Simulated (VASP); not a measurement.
# LiTaO3 (R3c) in VASP: single point with r2SCAN

Aim: the single point of LiTaO3 with r2SCAN.

Everything below comes from runs of VASP 6.6.1. Logs are shortened: lines on timing, memory, paths and dates and some standing lists are left out, and cuts for length are marked.

## (1) The cell of the first run

Symmetry: R3c, No. 161, trigonal system. Conventional cell: a = 5.137 Å, b = 5.137 Å, c = 13.799 Å, α = 90.00°, β = 90.00°, γ = 120.00°. Li (site symmetry 3) has 6 O at 2.04 to 2.28 Å within 2.7 Å. Within 2.5 Å of Ta (site symmetry 3) lie 6 O at 1.91 to 2.07 Å. Within 2.5 Å of O (site symmetry 1) lie 2 Ta at 1.91 to 2.07 Å and 2 Li at 2.04 to 2.28 Å.

## (2) Single point, r2SCAN

POSCAR reads:

```
LiTaO3
1.0
    2.5684701692      1.4829069436      4.5997240391
   -2.5684701692      1.4829069436      4.5997240391
    0.0000000000     -2.9658138872      4.5997240391
Li Ta O
2 2 6
Direct
    0.2832358796      0.2832358796      0.2832358796
    0.7832358796      0.7832358796      0.7832358796
    0.0002043263      0.0002043263      0.0002043263
    0.5002043263      0.5002043263      0.5002043263
    0.1163891571      0.3657016611      0.7255689759
    0.7255689759      0.1163891571      0.3657016611
    0.3657016611      0.7255689759      0.1163891571
    0.2255689759      0.8657016611      0.6163891571
    0.8657016611      0.6163891571      0.2255689759
    0.6163891571      0.2255689759      0.8657016611
```

INCAR.step1 reads:

```
SYSTEM = LiTaO3
PREC = Accurate
ENCUT = 830
ISMEAR = 0
SIGMA = 0.02
LREAL = .FALSE.
LASPH = .TRUE.
NELM = 120
NBANDS = 43
GGA = PE
ALGO = Normal
EDIFF = 1E-5
LWAVE = .TRUE.
LCHARG = .FALSE.
GGA_COMPAT = .FALSE.
```

INCAR.step2 reads:

```
SYSTEM = LiTaO3
PREC = Accurate
ENCUT = 830
EDIFF = 1E-6
ISMEAR = 0
SIGMA = 0.02
LREAL = .FALSE.
LASPH = .TRUE.
NELM = 120
ALGO = Normal
ISIF = 2
LWAVE = .FALSE.
LCHARG = .TRUE.
METAGGA = R2SCAN
LMIXTAU = .TRUE.
LELF = .TRUE.
LVHAR = .TRUE.
NBANDS = 43
ISTART = 1
GGA_COMPAT = .FALSE.
```

KPOINTS reads:

```
regular mesh
0
G
  6 6 6
  0 0 0
```

Potentials or basis: VASP PAW PBE potentials, release 64 (Li_sv, Ta_pv, O).

The run is started by

```bash
$ cat potpaw_PBE.64/Li_sv/POTCAR potpaw_PBE.64/Ta_pv/POTCAR potpaw_PBE.64/O/POTCAR > POTCAR
$ cp INCAR.step1 INCAR
$ mpirun -np 1 vasp_std > vasp.out
$ cp INCAR.step2 INCAR
$ mpirun -np 1 vasp_std > vasp.out
```

OUTCAR:

```text
SYSTEM = LiTaO3
   PREC = Accurate
   ENCUT = 830
   EDIFF = 1E-6
   ISMEAR = 0
   LREAL = .FALSE.
   LASPH = .TRUE.
   NELM = 120
   ISIF = 2
   METAGGA = R2SCAN
   ISTART = 1

 ion  position               nearest neighbor table
   1  0.283  0.283  0.283-   9 2.04  10 2.04   8 2.04   6 2.28   7 2.28   5 2.28   4 2.99   3 3.05
                             3 3.05   3 3.05
   2  0.783  0.783  0.783-   5 2.04   6 2.04   7 2.04  10 2.28   8 2.28   9 2.28   3 2.99   4 3.05
                             4 3.05   4 3.05
   3  0.000  0.000  0.000-   7 1.91   6 1.91   5 1.91  10 2.07   8 2.07   9 2.07   2 2.99   1 3.05
                             1 3.05   1 3.05
   4  0.500  0.500  0.500-   8 1.91  10 1.91   9 1.91   6 2.07   7 2.07   5 2.07   1 2.99   2 3.05
                             2 3.05   2 3.05
   5  0.116  0.366  0.726-   3 1.91   2 2.04   4 2.07   1 2.28
   6  0.726  0.116  0.366-   3 1.91   2 2.04   4 2.07   1 2.28
   7  0.366  0.726  0.116-   3 1.91   2 2.04   4 2.07   1 2.28
   8  0.226  0.866  0.616-   4 1.91   1 2.04   3 2.07   2 2.28
   9  0.866  0.616  0.226-   4 1.91   1 2.04   3 2.07   2 2.28
  10  0.616  0.226  0.866-   4 1.91   1 2.04   3 2.07   2 2.28

  LATTYP: Found a trigonal (rhomboedric) cell.
 ALAT       =     5.4729802895
 COS(alpha) =     0.5595148419

  Lattice vectors:

 A1 = (   2.5684701692,   1.4829069436,   4.5997240391)
 A2 = (  -2.5684701692,   1.4829069436,   4.5997240391)
 A3 = (   0.0000000000,  -2.9658138872,   4.5997240391)

Analysis of symmetry for initial positions (statically):
=====================================================================
 Subroutine PRICEL returns:
 Original cell was already a primitive cell.

 Routine SETGRP: Setting up the symmetry group for a
 trigonal (rhombohedral) supercell.

 Subroutine GETGRP returns: Found  6 space group operations
 (whereof  3 operations were pure point group operations)
 out of a pool of 12 trial point group operations.

The static configuration has the point symmetry C_3 .
 The point group associated with its full space group is C_3v.

Analysis of symmetry for dynamics (positions and initial velocities):
=====================================================================
 Subroutine PRICEL returns:
 Original cell was already a primitive cell.

 Routine SETGRP: Setting up the symmetry group for a
 trigonal (rhombohedral) supercell.

 Subroutine GETGRP returns: Found  6 space group operations
 (whereof  3 operations were pure point group operations)
 out of a pool of 12 trial point group operations.

The dynamic configuration has the point symmetry C_3 .
[... 126 lines left out ...]
   PSTRESS=    0.0 pullay stress
   NELECT =      64.0000    total number of electrons
   NUPDOWN=      -1.0000    fix difference up-down
   EMIN   =  10.00;   EMAX   =-10.00  energy-range for DOS
   EFERMI =   0.00;   METHOD = LEGACY
   ISMEAR =     0;   SIGMA  =   0.02  broadening in eV -4-tet -1-fermi 0-gaus
   EFERMI_NEDOS =   21; number of points for ismear=-14 and -15
   IALGO  =     38    algorithm
   IMIX   =      4    mixing-type and parameters
     AMIX     =   0.40;   BMIX     =  1.00
     AMIX_MAG =   1.60;   BMIX_MAG =  1.00
  volume/ion in A,a.u.               =      10.51        70.94
  Fermi-wavevector in a.u.,A,eV,Ry     =   1.387536  2.622063 26.194710  1.925257
  Thomas-Fermi vector in A             =   2.511748
   LORBIT       =      0    0 simple, 1 ext, 2 COOP (PROOUT), +10 PAW based schemes
   METAGGA = R2SCAN    functional components
   LHFCALC =     F    Hartree Fock is set to
   AEXX    =    0.0000 exact exchange contribution
   IVDW    =     0    specifies the selected vdW correction
   LEPSILON=     F    determine dielectric tensor
   LRPA    =     F    only Hartree local field effects (RPA)
 non-spin polarized calculation
 Gauss-broadening in eV      SIGMA  =   0.02
  energy-cutoff  :      830.00
  volume of cell :      105.12
 maximum number of plane-waves:      5727
 NGX is ok and might be reduce to    54
   NGX = 25   NGY = 25   NGZ = 25

 number of electron      63.9999996 magnetization

 Free energy of the ion-electron system (eV)
  ---------------------------------------------------
  ext. energy  EPLUGINS =         0.00000000
  ---------------------------------------------------
  free energy    TOTEN  =      -167.41796457 eV

  energy without entropy =     -167.41796457  energy(sigma->0) =     -167.41796457

 E-fermi :   1.5719     XC(G=0): -11.5884

 val. band max:        1.3764267384   @ k =   0.1667   0.1667   0.1667
 cond. band min:       5.7093109172   @ k =   0.0000   0.0000   0.0000
 fundamental gap:      4.3328841788
 Fermi energy:         1.5719383999

 k-point     1 :       0.0000    0.0000    0.0000
  band No.  band energies     occupation
      1     -42.5116      2.00000
      2     -42.5088      2.00000
      3     -33.4054      2.00000
      4     -33.4054      2.00000
      5     -33.3773      2.00000
      6     -33.2792      2.00000
[... 1093 lines left out ...]
     42      12.3355      0.00000
     43      12.9457      0.00000

 [... further k-points ...]

------------------------ aborting loop because EDIFF is reached ----------------------------------------

  FORCE on cell =-STRESS in cart. coord.  units (eV):
  Direction    XX          YY          ZZ          XY          YZ          ZX
  --------------------------------------------------------------------------------------
  -------------------------------------------------------------------------------------
  Total        0.7148411      0.7148411      0.6616018      0.0000000     -0.0000000      0.0000000
  in kB       10.8955373     10.8955373     10.0840685      0.0000000     -0.0000000      0.0000000
  external PRESSURE =      10.6250477 kB  Pullay stress =       0.0000000 kB

 VOLUME and BASIS-vectors are now :
 -----------------------------------------------------------------------------
  energy-cutoff  :      830.00
  volume of cell :      105.12
      direct lattice vectors                 reciprocal lattice vectors
     2.568470169  1.482906944  4.599724039     0.194668408  0.112391858  0.072468116
    -2.568470169  1.482906944  4.599724039    -0.194668408  0.112391858  0.072468116
     0.000000000 -2.965813887  4.599724039     0.000000000 -0.224783716  0.072468116

 POSITION                                       TOTAL-FORCE (eV/Angst)
 -----------------------------------------------------------------------------------
      0.00000      0.00000      3.90842         0.000000     -0.000000      0.052243
      0.00000      0.00000     10.80801         0.000000     -0.000000      0.052243
      0.00000      0.00000      0.00282         0.000000     -0.000000     -0.089185
      0.00000      0.00000      6.90241         0.000000     -0.000000     -0.089185
     -0.64035     -1.43701      5.55490        -0.072103      0.060941      0.012314
      1.56466      0.16394      5.55490        -0.016725     -0.092914      0.012314
     -0.92431      1.27306      5.55490         0.088828      0.031973      0.012314
     -1.64416     -0.20984      7.85476        -0.088828      0.031973      0.012314
      0.64035      1.52881      7.85476         0.072103      0.060941      0.012314
      1.00381     -1.31896      7.85476         0.016725     -0.092914      0.012314
 -----------------------------------------------------------------------------------
    total drift:                               -0.000000     -0.000000      0.104781

  FREE ENERGIE OF THE ION-ELECTRON SYSTEM (eV)
  ---------------------------------------------------
  free  energy   TOTEN  =      -167.4179645691 eV

  energy  without entropy=     -167.4179645691  energy(sigma->0) =     -167.41796457
```

OSZICAR.step1:

```text
N       E                     dE             d eps       ncg     rms          rms(c)
DAV:   1     0.729261065310E+03    0.72926E+03   -0.44379E+04  2752   0.221E+03
DAV:   2    -0.369533284634E+02   -0.76621E+03   -0.72848E+03  3293   0.540E+02
DAV:   3    -0.964832751497E+02   -0.59530E+02   -0.59052E+02  3486   0.143E+02
DAV:   4    -0.100973735232E+03   -0.44905E+01   -0.44775E+01  5096   0.238E+01
DAV:   5    -0.101130737815E+03   -0.15700E+00   -0.15694E+00  3461   0.427E+00    0.500E+01
DAV:   6    -0.845666214143E+02    0.16564E+02   -0.67560E+01  3247   0.474E+01    0.179E+01
DAV:   7    -0.844709336020E+02    0.95688E-01   -0.40158E+00  3328   0.103E+01    0.127E+01
DAV:   8    -0.844113023655E+02    0.59631E-01   -0.91966E-01  3405   0.629E+00    0.443E+00
DAV:   9    -0.843701698045E+02    0.41133E-01   -0.10278E-01  3231   0.206E+00    0.556E-01
DAV:  10    -0.843694889890E+02    0.68082E-03   -0.32817E-02  4000   0.929E-01    0.130E-01
DAV:  11    -0.843693794824E+02    0.10951E-03   -0.26147E-03  3309   0.269E-01    0.644E-02
DAV:  12    -0.843694870148E+02   -0.10753E-03   -0.34331E-04  3850   0.118E-01    0.444E-02
DAV:  13    -0.843694789668E+02    0.80480E-05   -0.55415E-05  3090   0.485E-02
   1 F= -.84369479E+02 E0= -.84369479E+02  d E =-.285617E-34
```

Run time: 51 min. Hardware: 1 thread of Oxide Virtual Turin-like, shared host; peak memory 0.54 GiB.

What came out:

| Quantity | Value |
| --- | --- |
| Free energy | -167.4180 eV |
| Pressure | 1.1 GPa |
| Largest force | 0.095 eV/Å |
| Band gap on the k mesh | 4.33 eV (least direct gap 4.35 eV) |

Forces on the atoms (eV/Å):
```
Li   0.000  0.000  0.052
Li   0.000  0.000  0.052
Ta   0.000  0.000 -0.089
Ta   0.000  0.000 -0.089
O   -0.072  0.061  0.012
O   -0.017 -0.093  0.012
O    0.089  0.032  0.012
O   -0.089  0.032  0.012
O    0.072  0.061  0.012
O    0.017 -0.093  0.012
```

Levels at points of the mesh, in eV from the valence-band top:
```tsv
k point	band 30	band 31	band 32	band 33	band 34	band 35
(0.00, 0.00, 0.00)	-0.37	-0.02	-0.02	4.33	4.33	4.68
(0.50, 0.00, 0.00)	-0.35	-0.25	-0.25	5.10	5.10	5.80
(0.50, 0.50, 0.00)	-0.58	-0.45	-0.26	4.39	5.01	5.59
(0.50, 0.50, 0.50)	-0.30	-0.30	-0.30	5.72	5.72	5.98
```

Caveat: the PAW data sets were made with another functional, which shifts forces and pressure a little; spin-orbit coupling is left out, which moves the levels of the heavy elements.
